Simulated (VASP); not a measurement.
# InAs (F-43m) in VASP: further runs, part 2 of 2

VASP 6.6.1. The steps go on from the part before.

### Step 3. Relaxation of cell and atoms, LDA

This run uses another cell than the first one, of 28.37 Å³/atom.

The input, INCAR:

```
SYSTEM = InAs
  PREC = Accurate
  ENCUT = 500
  EDIFF = 1E-7
  ISMEAR = 0
  SIGMA = 0.1
  LREAL = .False.
  LASPH = .True.
  NELM = 120
  ALGO = Normal
  ISIF = 3
  LWAVE = .False.
  LCHARG = .False.
  GGA = CA
  IBRION = 2
  NSW = 100
  EDIFFG = -0.002
  GGA_COMPAT = .False.
  NELMIN = 4
```

The input, KPOINTS:

```
regular mesh
0
Gamma
  12 12 12
  0 0 0
```

The input, POSCAR:

```
InAs
1.0
    0.0000000000      3.0500000000      3.0500000000
    3.0500000000      0.0000000000      3.0500000000
    3.0500000000      3.0500000000      0.0000000000
In As
1 1
Direct
    0.0000000000      0.0000000000      0.0000000000
    0.2500000000      0.2500000000      0.2500000000
```

Potentials or basis: VASP PAW LDA potentials, release 64 (In_d, As).

Command:

```bash
$ cat potpaw_LDA.64/In_d/POTCAR potpaw_LDA.64/As/POTCAR > POTCAR
$ mpirun -np 1 vasp_std > vasp.out
```

OUTCAR:

```text
SYSTEM = InAs
   PREC = Accurate
   ENCUT = 500
   EDIFF = 1E-7
   ISMEAR = 0
   LREAL = .False.
   LASPH = .True.
   NELM = 120
   ISIF = 3
   GGA = CA
   IBRION = 2
   NSW = 100
   EDIFFG = -0.002
   NELMIN = 4

 ion  position               nearest neighbor table
   1  0.000  0.000  0.000-   2 2.64   2 2.64   2 2.64   2 2.64
   2  0.250  0.250  0.250-   1 2.64   1 2.64   1 2.64   1 2.64

  LATTYP: Found a face centered cubic cell.
 ALAT       =     6.1000000000

  Lattice vectors:

 A1 = (   0.0000000000,   3.0500000000,   3.0500000000)
 A2 = (   3.0500000000,   0.0000000000,   3.0500000000)
 A3 = (   3.0500000000,   3.0500000000,   0.0000000000)

Analysis of symmetry for initial positions (statically):
=====================================================================
 Subroutine PRICEL returns:
 Original cell was already a primitive cell.

 Routine SETGRP: Setting up the symmetry group for a
 face centered cubic supercell.

 Subroutine GETGRP returns: Found 24 space group operations
 (whereof 24 operations were pure point group operations)
 out of a pool of 48 trial point group operations.

The static configuration has the point symmetry T_d .

Analysis of symmetry for dynamics (positions and initial velocities):
=====================================================================
 Subroutine PRICEL returns:
 Original cell was already a primitive cell.
[... 152 lines left out ...]
  ---------------------------------------------------
  ext. energy  EPLUGINS =         0.00000000
  ---------------------------------------------------
  free energy    TOTEN  =        -9.01877868 eV

  energy without entropy =       -9.01862546  energy(sigma->0) =       -9.01870207

 E-fermi :   4.1325     XC(G=0):  -9.3012

 val. band max:        4.0718205956   @ k =   0.0000   0.0000   0.0000
 cond. band min:       4.7139196624   @ k =   0.0833   0.0000   0.0000
 fundamental gap:      0.6420990668
 Fermi energy:         4.1325002272

 k-point     1 :       0.0000    0.0000    0.0000
  band No.  band energies     occupation
      1     -10.2305      2.00000
      2     -10.2305      2.00000
      3     -10.2305      2.00000
      4     -10.1125      2.00000
      5     -10.1125      2.00000
      6      -7.6765      2.00000
      7       3.5449      2.00000
      8       4.0718      1.60919
      9       4.0718      1.60919
     10       4.0718      1.60918
     11       7.8829      0.00000
     12       7.8829      0.00000
     13       7.8829      0.00000
[... 439 lines left out ...]
--------------------------------------- Ionic step        3  -------------------------------------------

 number of electron      17.9999992 magnetization

 Free energy of the ion-electron system (eV)
  ---------------------------------------------------
  ext. energy  EPLUGINS =         0.00000000
  ---------------------------------------------------
  free energy    TOTEN  =        -9.03033688 eV

  energy without entropy =       -9.03018746  energy(sigma->0) =       -9.03026217

 E-fermi :   4.4753     XC(G=0):  -9.4459

 val. band max:        4.4174685090   @ k =   0.0000   0.0000   0.0000
 cond. band min:       5.1530997483   @ k =   0.0833   0.0000   0.0000
 fundamental gap:      0.7356312393
 Fermi energy:         4.4752512470

 k-point     1 :       0.0000    0.0000    0.0000
  band No.  band energies     occupation
      1      -9.9552      2.00000
      2      -9.9552      2.00000
      3      -9.9552      2.00000
      4      -9.8233      2.00000
      5      -9.8233      2.00000
      6      -7.5477      2.00000
      7       4.0629      2.00000
      8       4.4175      1.58617
      9       4.4175      1.58617
     10       4.4175      1.58617
     11       8.2441      0.00000
     12       8.2441      0.00000
     13       8.2441      0.00000
[... 397 lines left out ...]
  FREE ENERGIE OF THE ION-ELECTRON SYSTEM (eV)
  ---------------------------------------------------
  free  energy   TOTEN  =        -9.0303368778 eV

  energy  without entropy=       -9.0301874552  energy(sigma->0) =       -9.03026217

 reached required accuracy - stopping structural energy minimisation
```

CONTCAR:

```text
InAs
   1.00000000000000
     0.0000000000000000    3.0156368346843236    3.0156368346843236
     3.0156368346843236    0.0000000000000000    3.0156368346843236
     3.0156368346843236    3.0156368346843236    0.0000000000000000
  In              As
     1     1
Direct
     0.0000000000000000    0.0000000000000000    0.0000000000000000
     0.2500000000000000    0.2500000000000000    0.2500000000000000

  0.00000000E+00  0.00000000E+00  0.00000000E+00
  0.00000000E+00  0.00000000E+00  0.00000000E+00
```

Run time: 49 s. Hardware: 1 thread of Intel Xeon 8481C, shared host; peak memory 0.2 GiB.

What came out:

| Item | Value |
| --- | --- |
| Free energy | -9.0303 eV |
| Relaxed volume | 27.42 Å³/atom |
| Relaxed cell | a = 4.265 Å, b = 4.265 Å, c = 4.265 Å, α = 60.00°, β = 60.00°, γ = 60.00° |
| Space group after relaxing (to 0.1 Å) | F-43m (No. 216) |
| Energy gained by relaxing | 5.8 meV/atom |
| Ionic steps | 3 |
| Pressure after relaxing | 0.0 GPa |
| Band gap on the k mesh | zero (filled and empty bands touch) |

Step by step:
```tsv
step	energy change (eV)	largest force (eV/Å)	pressure (GPa)	volume (Å³)
1	0.0000	0.0000	-1.90	56.75
2	-0.0092	0.0000	0.93	54.03
3	-0.0116	0.0000	-0.01	54.85
```

Final structure:
```
CELL_PARAMETERS angstrom
0.00000 3.01564 3.01564
3.01564 0.00000 3.01564
3.01564 3.01564 0.00000
ATOMIC_POSITIONS crystal
In 0.00000 0.00000 0.00000
As 0.25000 0.25000 0.25000
```

Caveat: semilocal functionals underestimate gaps, and a narrow one can read as zero; spin-orbit coupling is left out, which moves the levels of the heavy elements.

### Step 4. Single point, LDA

This run uses another cell than the first one, of 28.37 Å³/atom.

The input, INCAR:

```
ALGO = Normal ; EDIFF = 1E-6
ENCUT = 500 ; GGA = CA
GGA_COMPAT = F ; ISIF = 2
ISMEAR = 0 ; LASPH = T
LCHARG = F ; LREAL = F
LWAVE = F ; NBANDS = 16
NELM = 120 ; PREC = Accurate
SIGMA = 0.1
```

The input, KPOINTS:

```
k-points
0
Gamma
  6 6 6
```

POSCAR is that of step 3.

Command:

```bash
$ cat potpaw_LDA.64/In_d/POTCAR potpaw_LDA.64/As/POTCAR > POTCAR
$ mpirun -np 1 vasp_std > vasp.out
```

It took 9.3 s on 1 thread of Intel Xeon 8481C, shared host; peak memory 0.15 GiB.

The run converged. Its results:

* Free energy: -8.9994 eV
* Pressure: -1.8 GPa
* Band gap on the k mesh: zero (filled and empty bands touch)

Levels at points of the mesh, in eV from the Fermi level:
```csv
k point,band 7,band 8,band 9,band 10,band 11,band 12
"(0.00, 0.00, 0.00)",-0.56,-0.03,-0.03,-0.03,3.77,3.77
"(0.50, 0.00, 0.00)",-5.74,-0.99,-0.99,0.72,4.55,4.55
"(0.50, 0.50, 0.00)",-5.84,-2.29,-2.29,1.42,1.91,8.80
```

Caveat: semilocal functionals underestimate gaps, and a narrow one can read as zero; spin-orbit coupling is left out, which moves the levels of the heavy elements.

### Step 5. Summary

| task | cell | k mesh | gap on the mesh (eV) | pressure (GPa) |
| --- | --- | --- | --- | --- |
| single point | a = 4.261 Å, angles 60.0°, 2 atoms | 12 × 12 × 12 | none | 0.1 |
| relaxation of cell and atoms | relaxed from a = 4.313 Å, angles 60.0°, 2 atoms | 12 × 12 × 12 | none | 0.0 |
| single point | a = 4.313 Å, angles 60.0°, 2 atoms | 6 × 6 × 6 | none | -1.8 |

Alike in all rows: level LDA; potentials or basis VASP PAW LDA potentials, release 64 (In_d, As); no spin polarisation; cutoff (eV) 500; smearing gaussian 0.1 eV.

Caveats: semilocal functionals underestimate gaps, and a narrow one can read as zero; spin-orbit coupling is left out, which moves the levels of the heavy elements.

Absolute energies hang on the potentials; compare differences alone.

The gap in the log of VASP goes by the Fermi energy; the results here count the filled bands.